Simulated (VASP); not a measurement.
# AlCo (CsCl type) (Pm-3m) in VASP: a series of runs

Runs on AlCo (CsCl type). Level: PBE. Tasks: single point.

Program: VASP 6.6.1. These are calculated values, not measurements. Logs are shortened: lines on timing, memory, paths and dates and some standing lists are left out, and cuts for length are marked.

### 1 The cell of the first run

Symmetry: Pm-3m, No. 221, cubic system. The conventional cell has a = 2.853 Å, b = 2.853 Å, c = 2.853 Å, α = 90.00°, β = 90.00°, γ = 90.00°. Co (site symmetry m-3m) has 8 Al at 2.47 Å and 6 Co at 2.85 Å within 3.3 Å. Al (site symmetry m-3m) has 8 Co at 2.47 Å and 6 Al at 2.85 Å within 3.3 Å.

### 2 Single point, PBE

File INCAR:

```
SYSTEM = AlCo
PREC = Accurate ; ENCUT = 520
EDIFF = 1E-6 ; ISMEAR = -1
SIGMA = 0.1 ; LREAL = .FALSE.
LASPH = .TRUE. ; NELM = 60
ALGO = Normal ; ISIF = 2
LWAVE = .FALSE. ; LCHARG = .TRUE.
GGA = PE ; LELF = .TRUE.
LVHAR = .TRUE. ; NBANDS = 20
```

File KPOINTS:

```
Automatic mesh
0
G
  13 9 9
  0 0 0
```

File POSCAR:

```
AlCo
1.0
    0.0000000000      0.0000000000      2.8528193276
    2.8528193276     -2.8528193276      0.0000000000
    2.8528193276      2.8528193276      0.0000000000
Co Al
2 2
Direct
    0.0000000000      0.0000000000      0.0000000000
    0.0000000000      0.5000000000      0.5000000000
    0.5000000000      0.5000000000      0.0000000000
    0.5000000000      0.0000000000      0.5000000000
```

Potentials or basis: VASP PAW PBE potentials, release 64 (Co, Al).

Started as:

```bash
> cat potpaw_PBE.64/Co/POTCAR potpaw_PBE.64/Al/POTCAR > POTCAR
> mpirun -np 1 vasp_std > vasp.out
```

OUTCAR:

```text
SYSTEM = AlCo
   PREC = Accurate
   ENCUT = 520
   EDIFF = 1E-6
   ISMEAR = -1
   LREAL = .FALSE.
   LASPH = .TRUE.
   NELM = 60
   ISIF = 2
   GGA = PE

 ion  position               nearest neighbor table
   1  0.000  0.000  0.000-   3 2.47   4 2.47   4 2.47   3 2.47   3 2.47   4 2.47   4 2.47   3 2.47
                             2 2.85   2 2.85   2 2.85   2 2.85
   2  0.000  0.500  0.500-   3 2.47   4 2.47   3 2.47   4 2.47   3 2.47   4 2.47   3 2.47   4 2.47
                             1 2.85   1 2.85   1 2.85   1 2.85
   3  0.500  0.500  0.000-   1 2.47   2 2.47   2 2.47   1 2.47   1 2.47   2 2.47   2 2.47   1 2.47
                             4 2.85   4 2.85   4 2.85   4 2.85
   4  0.500  0.000  0.500-   1 2.47   2 2.47   1 2.47   2 2.47   1 2.47   2 2.47   1 2.47   2 2.47
                             3 2.85   3 2.85   3 2.85   3 2.85

  LATTYP: Found a simple tetragonal cell.
 ALAT       =     4.0344957841
 C/A-ratio  =     0.7071067812

  Lattice vectors:

 A1 = (   2.8528193276,  -2.8528193276,   0.0000000000)
 A2 = (   2.8528193276,   2.8528193276,   0.0000000000)
 A3 = (   0.0000000000,   0.0000000000,   2.8528193276)

Analysis of symmetry for initial positions (statically):
=====================================================================
 Subroutine PRICEL returns following result:

  LATTYP: Found a simple cubic cell.
 ALAT       =     2.8528193276

  Lattice vectors:

 A1 = (   0.0000000000,   0.0000000000,   2.8528193276)
 A2 = (   0.0000000000,  -2.8528193276,   0.0000000000)
 A3 = (   2.8528193276,   0.0000000000,   0.0000000000)

   2 primitive cells build up your supercell.

 Routine SETGRP: Setting up the symmetry group for a
 simple tetragonal supercell.

 Subroutine GETGRP returns: Found 16 space group operations
 (whereof 16 operations were pure point group operations)
 out of a pool of 16 trial point group operations.

The static configuration has the point symmetry D_4h.

Analysis of symmetry for dynamics (positions and initial velocities):
=====================================================================
 Subroutine PRICEL returns following result:

  LATTYP: Found a simple cubic cell.
 ALAT       =     2.8528193276

  Lattice vectors:

 A1 = (   0.0000000000,   0.0000000000,   2.8528193276)
 A2 = (   0.0000000000,  -2.8528193276,   0.0000000000)
 A3 = (   2.8528193276,   0.0000000000,   0.0000000000)

   2 primitive cells build up your supercell.

 Routine SETGRP: Setting up the symmetry group for a
 simple tetragonal supercell.

 Subroutine GETGRP returns: Found 16 space group operations
 (whereof 16 operations were pure point group operations)
 out of a pool of 16 trial point group operations.

The dynamic configuration has the point symmetry D_4h.

 Subroutine INISYM returns: Found 16 space group operations
 (whereof 16 operations are pure point group operations),
 and found     2 'primitive' translations

----------------------------------------------------------------------------------------

                                     Primitive cell

  volume of cell :      23.2179

  direct lattice vectors                    reciprocal lattice vectors
     0.000000000  0.000000000  2.852819328     0.000000000  0.000000000  0.350530435
     0.000000000 -2.852819328  0.000000000     0.000000000 -0.350530435  0.000000000
     2.852819328  0.000000000  0.000000000     0.350530435  0.000000000  0.000000000

  length of vectors
     2.852819328  2.852819328  2.852819328     0.350530435  0.350530435  0.350530435

  position of ions in fractional coordinates (direct lattice)
     0.000000000  0.000000000  0.000000000
     0.500000000  0.500000000  0.500000000

  ion indices of the primitive-cell ions
   primitive index   ion index
                 1           1
                 2           3

----------------------------------------------------------------------------------------

 KPOINTS: Automatic mesh

Automatic generation of k-mesh.
 Grid dimensions read from file:
 generate k-points for:   13    9    9

 Generating k-lattice:

  Cartesian coordinates                     Fractional coordinates (reciprocal lattice)
     0.000000000  0.000000000  0.026963880     0.076923077  0.000000000  0.000000000
     0.019473913 -0.019473913  0.000000000     0.000000000  0.111111111  0.000000000
     0.019473913  0.019473913  0.000000000     0.000000000  0.000000000  0.111111111

  Length of vectors
     0.026963880  0.027540272  0.027540272

  Shift w.r.t. Gamma in fractional coordinates (k-lattice)
     0.000000000  0.000000000  0.000000000

 Subroutine IBZKPT returns following result:
 ===========================================

 Found    105 irreducible k-points:

 Following reciprocal coordinates:
            Coordinates               Weight
  0.000000  0.000000  0.000000      1.000000
  0.076923  0.000000  0.000000      2.000000
  0.153846  0.000000  0.000000      2.000000
  0.230769  0.000000  0.000000      2.000000
  0.307692  0.000000  0.000000      2.000000
  0.384615  0.000000  0.000000      2.000000
[... 16 lines left out ...]
  0.076923  0.333333  0.000000      8.000000
  0.153846  0.333333  0.000000      8.000000
 [... further k-points ...]
   k-points           NKPTS =    105   k-points in BZ     NKDIM =    105   number of bands    NBANDS=     20
   number of dos      NEDOS =    301   number of ions     NIONS =      4
   total plane-waves  NPLWV =  21600
   dimension x,y,z NGX =    24 NGY =   30 NGZ =   30
   dimension x,y,z NGXF=    48 NGYF=   60 NGZF=   60
   ions per type =               2   2
   NGX,Y,Z   is equivalent  to a cutoff of  13.99, 12.36, 12.36 a.u.
   NGXF,Y,Z  is equivalent  to a cutoff of  27.97, 24.72, 24.72 a.u.
 SYSTEM =  AlCo
   PREC   = accura    normal or accurate (medium, high low for compatibility)
   ISTART =      0    job   : 0-new  1-cont  2-samecut
   ICHARG =      2    charge: 1-file 2-atom 10-const
   ISPIN  =      1    spin polarized calculation?
   LNONCOLLINEAR =      F non collinear calculations
   LSORBIT =      F    spin-orbit coupling
   LASPH  =      T    aspherical Exc in radial PAW
   ENCUT  =  520.0 eV  38.22 Ry    6.18 a.u.   5.30  7.50  7.50*2*pi/ulx,y,z
   NELM   =     60;   NELMIN=  2; NELMDL= -5     # of ELM steps
   EDIFF  = 0.1E-05   stopping-criterion for ELM
   LREAL  =      F    real-space projection
   EDIFFG = 0.1E-04   stopping-criterion for IOM
   NSW    =      0    number of steps for IOM
   IBRION =     -1    ionic relax: 0-MD 1-quasi-New 2-CG
   NFREE  =      0    steps in history (QN), initial steepest desc. (CG)
   ISIF   =      2    stress and relaxation
   ISYM   =      2    0-nonsym 1-usesym 2-fastsym
   POTIM  = 0.5000    time-step for ionic-motion
   TEBEG  =    0.0;   TEEND  =   0.0 temperature during run
   PSTRESS=    0.0 pullay stress
   NELECT =      24.0000    total number of electrons
   NUPDOWN=      -1.0000    fix difference up-down
   EMIN   =  10.00;   EMAX   =-10.00  energy-range for DOS
   EFERMI =   0.00;   METHOD = LEGACY
   ISMEAR =    -1;   SIGMA  =   0.10  broadening in eV -4-tet -1-fermi 0-gaus
   EFERMI_NEDOS =   21; number of points for ismear=-14 and -15
   IALGO  =     38    algorithm
   IMIX   =      4    mixing-type and parameters
     AMIX     =   0.40;   BMIX     =  1.00
     AMIX_MAG =   1.60;   BMIX_MAG =  1.00
  volume/ion in A,a.u.               =      11.61        78.34
  Fermi-wavevector in a.u.,A,eV,Ry     =   1.313795  2.482713 23.484440  1.726058
  Thomas-Fermi vector in A             =   2.444093
   LORBIT       =      0    0 simple, 1 ext, 2 COOP (PROOUT), +10 PAW based schemes
   GGA     = PE    functional components
   LHFCALC =     F    Hartree Fock is set to
   AEXX    =    0.0000 exact exchange contribution
   IVDW    =     0    specifies the selected vdW correction
   LEPSILON=     F    determine dielectric tensor
   LRPA    =     F    only Hartree local field effects (RPA)
 non-spin polarized calculation
  energy-cutoff  :      520.00
  volume of cell :       46.44
 maximum number of plane-waves:      1275
 NGX is ok and might be reduce to    24
   NGX = 11   NGY = 15   NGZ = 15

 number of electron      23.9999995 magnetization

 Free energy of the ion-electron system (eV)
  ---------------------------------------------------
  ext. energy  EPLUGINS =         0.00000000
  ---------------------------------------------------
  free energy    TOTEN  =       -24.00633579 eV

  energy without entropy =      -23.94802899  energy(sigma->0) =      -23.97718239

 E-fermi :  10.4851     XC(G=0): -12.2507

 val. band max:       10.4824307728   @ k =   0.0769   0.1111   0.1111
 cond. band min:      10.5081480267   @ k =   0.4615   0.4444   0.3333
 fundamental gap:      0.0257172538
 Fermi energy:        10.4851014558

 k-point     1 :       0.0000    0.0000    0.0000
  band No.  band energies     occupation
      1      -0.5193      2.00000
      2       5.2957      2.00000
      3       7.4917      2.00000
      4       7.5885      2.00000
      5       7.5895      2.00000
      6       7.8631      2.00000
[... 12 lines left out ...]
     19      19.2568      0.00000
     20      19.2570      0.00000

 k-point     2 :       0.0769    0.0000    0.0000
  band No.  band energies     occupation
      1      -0.4074      2.00000
      2       5.3581      2.00000
      3       7.5779      2.00000
      4       7.6090      2.00000
      5       7.6195      2.00000
      6       7.6951      2.00000
[... 12 lines left out ...]
     19      19.2429      0.00000
     20      20.2066      0.00000
[... 465 lines left out ...]
      3       7.0016      2.00000
      4       7.6375      2.00000
      5       7.6898      2.00000
      6       7.7125      2.00000
[... 12 lines left out ...]
     19      19.8292      0.00000
     20      21.5016      0.00000

 k-point    24 :       0.1538    0.3333    0.0000
  band No.  band energies     occupation
      1       0.9429      2.00000
      2       3.6748      2.00000
      3       7.1671      2.00000
      4       7.5750      2.00000
      5       7.7136      2.00000
      6       7.7358      2.00000
[... 12 lines left out ...]
     19      17.9851      0.00000
     20      22.7784      0.00000

 [... further k-points ...]

------------------------ aborting loop because EDIFF is reached ----------------------------------------

  FORCE on cell =-STRESS in cart. coord.  units (eV):
  Direction    XX          YY          ZZ          XY          YZ          ZX
  --------------------------------------------------------------------------------------
  -------------------------------------------------------------------------------------
  Total       -0.0104780     -0.0104780      0.0067135      0.0000000      0.0000000     -0.0000000
  in kB       -0.3615248     -0.3615248      0.2316360      0.0000000      0.0000000     -0.0000000
  external PRESSURE =      -0.1638045 kB  Pullay stress =       0.0000000 kB

 VOLUME and BASIS-vectors are now :
 -----------------------------------------------------------------------------
  energy-cutoff  :      520.00
  volume of cell :       46.44
      direct lattice vectors                 reciprocal lattice vectors
     0.000000000  0.000000000  2.852819328     0.000000000  0.000000000  0.350530435
     2.852819328 -2.852819328  0.000000000     0.175265218 -0.175265218  0.000000000
     2.852819328  2.852819328  0.000000000     0.175265218  0.175265218  0.000000000

 POSITION                                       TOTAL-FORCE (eV/Angst)
 -----------------------------------------------------------------------------------
      0.00000      0.00000      0.00000         0.000000      0.000000      0.000000
      2.85282      0.00000      0.00000         0.000000      0.000000     -0.000000
      1.42641     -1.42641      1.42641         0.000000      0.000000     -0.000000
      1.42641      1.42641      1.42641        -0.000000     -0.000000     -0.000000
 -----------------------------------------------------------------------------------
    total drift:                                0.000000      0.000000      0.000000

  FREE ENERGIE OF THE ION-ELECTRON SYSTEM (eV)
  ---------------------------------------------------
  free  energy   TOTEN  =       -24.0063357924 eV

  energy  without entropy=      -23.9480289925  energy(sigma->0) =      -23.97718239
```

Run time: 44 s. Hardware: 1 thread of Intel Xeon Platinum 8488C (Sapphire Rapids), shared host; peak memory 0.21 GiB.

What came out:

```yaml
Free_energy: -24.0063 eV
Pressure: 0.0 GPa
Band_gap_on_the_k_mesh: zero (bands 12 and 13 overlap by 1.01 eV)
```

Caveat: the run has no spin polarisation.

### 3 Single point, PBE

File INCAR:

```
ALGO = Normal
EDIFF = 1E-7
ENCUT = 520
GGA = PE
ISIF = 2
ISMEAR = -1
LASPH = True
LCHARG = True
LELF = True
LREAL = False
LVHAR = True
LWAVE = False
NBANDS = 20
NELM = 80
PREC = Accurate
SIGMA = 0.1
```

File KPOINTS:

```
k-points
0
Gamma
  13 9 9
```

POSCAR is that of step 2.

Potentials or basis: VASP PAW PBE potentials, release 64 (Co, Al).

Started as:

```bash
> cat potpaw_PBE.64/Co/POTCAR potpaw_PBE.64/Al/POTCAR > POTCAR
> mpirun -np 1 vasp_std > vasp.out
```

Wall time 50 s (1 thread of Intel Xeon Platinum 8488C (Sapphire Rapids), shared host); peak memory 0.22 GiB.

It converged, with:

```
Free energy            : -24.0063 eV
Pressure               : -0.1 GPa
Band gap on the k mesh : zero (bands 12 and 13 overlap by 1.01 eV)
```

Levels at points of the mesh, in eV from the Fermi level:
| k point | band 10 | band 11 | band 12 | band 13 | band 14 | band 15 |
| --- | --- | --- | --- | --- | --- | --- |
| (0.00, 0.00, 0.00) | -0.79 | -0.79 | -0.79 | -0.19 | 2.46 | 3.48 |

Caveat: the run has no spin polarisation. Spin polarisation is off, so any magnetic state and its effect on volume and gap are missing.
